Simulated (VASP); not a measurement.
# TiSiBO4 (I-4) in VASP: single point with PBE

Aim: the single point of TiSiBO4 with PBE.

Program: VASP 6.6.1. These are calculated values, not measurements. Logs are shortened: lines on timing, memory, paths and dates and some standing lists are left out, and cuts for length are marked.

### Step 1. The cell of the first run

The structure is tetragonal, space group I-4 (No. 82). The conventional cell has a = 4.494 Å, b = 4.494 Å, c = 6.956 Å, α = 90.00°, β = 90.00°, γ = 90.00°. Ti (site symmetry -4) has 4 O at 2.07 Å within 2.7 Å. Within 3.0 Å of B (site symmetry -4) lie 8 O at 2.14 to 2.91 Å and 4 Ti at 2.84 Å and 4 Si at 2.84 Å. O (site symmetry 1) has 1 Si at 1.66 Å and 1 Ti at 2.07 Å and 1 B at 2.14 Å within 2.2 Å. Si (site symmetry -4) has 4 O at 1.66 Å within 2.2 Å.

### Step 2. Single point, PBE

POSCAR reads:

```
TiSiBO4
1.0
    0.0000000000      4.4940030000      0.0000000000
    4.4940030000      0.0000000000      0.0000000000
    2.2470010000      2.2470010000     -3.4780490000
Ti B O Si
1 1 4 1
Direct
    0.5000000000      0.5000000000      0.0000000000
    0.7500000000      0.2500000000      0.5000000000
    0.2830000000      0.3984000000      0.7430000000
    0.6016000000      0.0260000000      0.2570000000
    0.9740000000      0.8586000000      0.7430000000
    0.1414000000      0.7170000000      0.2570000000
    0.0000000000      0.0000000000      0.0000000000
```

INCAR.step1 reads:

```
SYSTEM = TiSiBO4
ALGO     = Normal         ! electronic algorithm
EDIFF    = 1E-6           ! SCF threshold, eV
ENCUT    = 520            ! plane-wave cutoff, eV
GGA      = PE             ! functional
GGA_COMPAT= .False.      
ISIF     = 2              ! what is computed and relaxed
ISMEAR   = 1              ! smearing method
LASPH    = .True.         ! aspherical terms in the spheres
LCHARG   = .True.         ! write CHGCAR
LMAXMIX  = 4              ! l up to which the mixer works
LORBIT   = 11             ! projections on sites
LREAL    = .False.        ! projectors in reciprocal space
LWAVE    = .False.        ! write WAVECAR
NBANDS   = 30             ! bands
NEDOS    = 2001           ! points of the DOS
NELM     = 120            ! most SCF steps
PREC     = Accurate       ! precision mode
SIGMA    = 0.047          ! smearing width, eV
```

KPOINTS.step1 reads:

```
k-points
0
Gamma
  7 7 7
  0 0 0
```

INCAR.step2 reads:

```
SYSTEM = TiSiBO4
ALGO     = Normal         ! electronic algorithm
EDIFF    = 1E-6           ! SCF threshold, eV
ENCUT    = 520            ! plane-wave cutoff, eV
GGA      = PE             ! functional
GGA_COMPAT= .False.      
ICHARG   = 11             ! starting density
ISIF     = 2              ! what is computed and relaxed
ISMEAR   = -5             ! smearing method
LASPH    = .True.         ! aspherical terms in the spheres
LCHARG   = .False.        ! write CHGCAR
LMAXMIX  = 4              ! l up to which the mixer works
LORBIT   = 11             ! projections on sites
LREAL    = .False.        ! projectors in reciprocal space
LWAVE    = .False.        ! write WAVECAR
NEDOS    = 2001           ! points of the DOS
NELM     = 120            ! most SCF steps
PREC     = Accurate       ! precision mode
SIGMA    = 0.047          ! smearing width, eV
```

KPOINTS.step2 reads:

```
k-points
0
Gamma
  11 11 11
  0 0 0
```

Potentials or basis: VASP PAW PBE potentials, release 64 (Ti_sv, B, O, Si).

Run with:

```bash
> cat potpaw_PBE.64/Ti_sv/POTCAR potpaw_PBE.64/B/POTCAR potpaw_PBE.64/O/POTCAR potpaw_PBE.64/Si/POTCAR > POTCAR
> cp INCAR.step1 INCAR
> cp KPOINTS.step1 KPOINTS
> mpirun -np 1 vasp_std > vasp.out
> cp INCAR.step2 INCAR
> cp KPOINTS.step2 KPOINTS
> mpirun -np 1 vasp_std > vasp.out
```

OUTCAR:

```text
SYSTEM = TiSiBO4
   EDIFF = 1E-6
   ENCUT = 520
   GGA = PE
   ICHARG = 11
   ISIF = 2
   ISMEAR = -5
   LASPH = .True.
   LORBIT = 11
   LREAL = .False.
   NELM = 120
   PREC = Accurate

 ion  position               nearest neighbor table
   1  0.500  0.500  0.000-   3 2.07   6 2.07   4 2.07   5 2.07
   2  0.750  0.250  0.500-
   3  0.283  0.398  0.743-   7 1.66   1 2.07
   4  0.602  0.026  0.257-   7 1.66   1 2.07
   5  0.974  0.859  0.743-   7 1.66   1 2.07
   6  0.141  0.717  0.257-   7 1.66   1 2.07
   7  0.000  0.000  0.000-   5 1.66   6 1.66   4 1.66   3 1.66

  LATTYP: Found a body centered tetragonal cell.
 ALAT       =     4.4940030000
 C/A-ratio  =     1.5478623401

  Lattice vectors:

 A1 = (  -2.2470010000,   2.2470020000,   3.4780490000)
 A2 = (   2.2470020000,  -2.2470010000,   3.4780490000)
 A3 = (   2.2470010000,   2.2470010000,  -3.4780490000)

Analysis of symmetry for initial positions (statically):
=====================================================================
 Subroutine PRICEL returns:
 Original cell was already a primitive cell.

 Routine SETGRP: Setting up the symmetry group for a
 body centered tetragonal supercell.

 Subroutine GETGRP returns: Found  4 space group operations
 (whereof  4 operations were pure point group operations)
 out of a pool of 16 trial point group operations.

The static configuration has the point symmetry S_4 .

Analysis of symmetry for dynamics (positions and initial velocities):
=====================================================================
 Subroutine PRICEL returns:
 Original cell was already a primitive cell.

 Routine SETGRP: Setting up the symmetry group for a
 body centered tetragonal supercell.

 Subroutine GETGRP returns: Found  4 space group operations
 (whereof  4 operations were pure point group operations)
 out of a pool of 16 trial point group operations.

The dynamic configuration has the point symmetry S_4 .

 Subroutine INISYM returns: Found  4 space group operations
 (whereof  4 operations are pure point group operations),
 and found     1 'primitive' translations

----------------------------------------------------------------------------------------

                                     Primitive cell

  volume of cell :      70.2429
[... 107 lines left out ...]
   ISIF   =      2    stress and relaxation
   ISYM   =      2    0-nonsym 1-usesym 2-fastsym
   POTIM  = 0.5000    time-step for ionic-motion
   TEBEG  =    0.0;   TEEND  =   0.0 temperature during run
   PSTRESS=    0.0 pullay stress
   NELECT =      43.0000    total number of electrons
   NUPDOWN=      -1.0000    fix difference up-down
   EMIN   =  10.00;   EMAX   =-10.00  energy-range for DOS
   EFERMI =   0.00;   METHOD = LEGACY
   ISMEAR =    -5;   SIGMA  =   0.05  broadening in eV -4-tet -1-fermi 0-gaus
   EFERMI_NEDOS =   21; number of points for ismear=-14 and -15
   IALGO  =     38    algorithm
   IMIX   =      4    mixing-type and parameters
     AMIX     =   0.40;   BMIX     =  1.00
     AMIX_MAG =   1.60;   BMIX_MAG =  1.00
  volume/ion in A,a.u.               =      10.03        67.72
  Fermi-wavevector in a.u.,A,eV,Ry     =   1.390049  2.626812 26.289678  1.932237
  Thomas-Fermi vector in A             =   2.514021
   LORBIT       =     11    0 simple, 1 ext, 2 COOP (PROOUT), +10 PAW based schemes
   GGA     = PE    functional components
   LHFCALC =     F    Hartree Fock is set to
   AEXX    =    0.0000 exact exchange contribution
   IVDW    =     0    specifies the selected vdW correction
   LEPSILON=     F    determine dielectric tensor
   LRPA    =     F    only Hartree local field effects (RPA)
 non-spin polarized calculation
 Fermi weights with tetrahedron method with Bloechl corrections
  energy-cutoff  :      520.00
  volume of cell :       70.24
 maximum number of plane-waves:      1909
 NGX is ok and might be reduce to    36

 number of electron      42.9999997 magnetization

 Free energy of the ion-electron system (eV)
  ---------------------------------------------------
  ext. energy  EPLUGINS =         0.00000000
  ---------------------------------------------------
  free energy    TOTEN  =       -47.61334528 eV

  energy without entropy =      -47.61334528  energy(sigma->0) =      -47.61334528

 E-fermi :   7.0985     XC(G=0): -11.3226

 val. band max:        7.1017091623   @ k =   0.2727   0.1818  -0.0909
 cond. band min:       7.0834643741   @ k =   0.0000   0.0000   0.4545
 fundamental gap:     -0.0182447881
 Fermi energy:         7.0984860960

 k-point     1 :       0.0000    0.0000    0.0000
  band No.  band energies     occupation
      1     -51.6859      2.00000
      2     -27.9319      2.00000
      3     -27.9319      2.00000
      4     -27.8914      2.00000
      5     -14.6565      2.00000
      6     -12.4330      2.00000
[... 661 lines left out ...]
     24       7.7880      0.00000
     25       7.9967      0.00000

 [... further k-points ...]
[... 5 lines left out ...]
  --------------------------------------------------------------------------------------
  -------------------------------------------------------------------------------------
  Total        1.0558012      1.0558012      3.0019592     -0.0000006      0.0000004      0.0000004
  in kB       24.0818763     24.0818763     68.4719904     -0.0000126      0.0000098      0.0000098
  external PRESSURE =      38.8785810 kB  Pullay stress =       0.0000000 kB

 VOLUME and BASIS-vectors are now :
 -----------------------------------------------------------------------------
  energy-cutoff  :      520.00
  volume of cell :       70.24
      direct lattice vectors                 reciprocal lattice vectors
     0.000000000  4.494003000  0.000000000     0.000000000  0.222518766  0.143758725
     4.494003000  0.000000000  0.000000000     0.222518766  0.000000000  0.143758725
     2.247001000  2.247001000 -3.478049000     0.000000000  0.000000000 -0.287517513

 POSITION                                       TOTAL-FORCE (eV/Angst)
 -----------------------------------------------------------------------------------
      2.24700      2.24700      0.00000         0.000000     -0.000000      0.000000
      2.24700      4.49400     -1.73902         0.000000      0.000000      0.000000
      3.45993      2.94132     -2.58419        -0.822614      1.530299     -1.293460
      0.69432      3.28107     -0.89386         1.530299      0.822614      1.293460
      5.52807      6.04668     -2.58419         0.822614     -1.530299     -1.293460
      3.79968      1.21293     -0.89386        -1.530299     -0.822614      1.293460
      0.00000      0.00000      0.00000         0.000000     -0.000000      0.000000
 -----------------------------------------------------------------------------------
    total drift:                               -0.000040     -0.000024      0.000001

  FREE ENERGIE OF THE ION-ELECTRON SYSTEM (eV)
  ---------------------------------------------------
  free  energy   TOTEN  =       -47.6133452815 eV

  energy  without entropy=      -47.6133452815  energy(sigma->0) =      -47.61334528

 total charge

# of ion       s       p       d       tot
------------------------------------------
    1        2.152   6.123   1.737  10.011
    2        0.930   0.497   0.000   1.427
    3        1.590   3.464   0.000   5.054
    4        1.590   3.464   0.000   5.054
    5        1.590   3.464   0.000   5.054
    6        1.590   3.464   0.000   5.054
    7        0.671   0.983   0.000   1.654
--------------------------------------------------
tot         10.111  21.460   1.737  33.309
```

OUTCAR.step1:

```text
SYSTEM = TiSiBO4
   EDIFF = 1E-6
   ENCUT = 520
   GGA = PE
   ISIF = 2
   ISMEAR = 1
   LASPH = .True.
   LORBIT = 11
   LREAL = .False.
[... 1040 lines left out ...]
  ---------------------------------------------------
  free  energy   TOTEN  =       -47.6135669279 eV

  energy  without entropy=      -47.6138064832  energy(sigma->0) =      -47.61364678

 total charge

# of ion       s       p       d       tot
------------------------------------------
    1        2.152   6.122   1.743  10.017
    2        0.931   0.495   0.000   1.426
    3        1.590   3.464   0.000   5.054
    4        1.590   3.464   0.000   5.054
    5        1.590   3.464   0.000   5.054
    6        1.590   3.464   0.000   5.054
    7        0.671   0.983   0.000   1.654
--------------------------------------------------
tot         10.112  21.457   1.743  33.312
```

Run time: 4.7 min. Hardware: 1 thread of Intel Xeon 8481C, shared host; peak memory 0.44 GiB.

What came out:

```yaml
Valence_electrons_inside_the_program's_atomic_spheres: Ti 10.01; B 1.43; O 5.05; Si 1.65
```

Caveat: an odd number of electrons without spin polarisation forces a metal; a magnetic or distorted state may lie lower; semilocal functionals often make such compounds metallic where correlation or magnetic order opens a gap, which also shifts bond lengths.
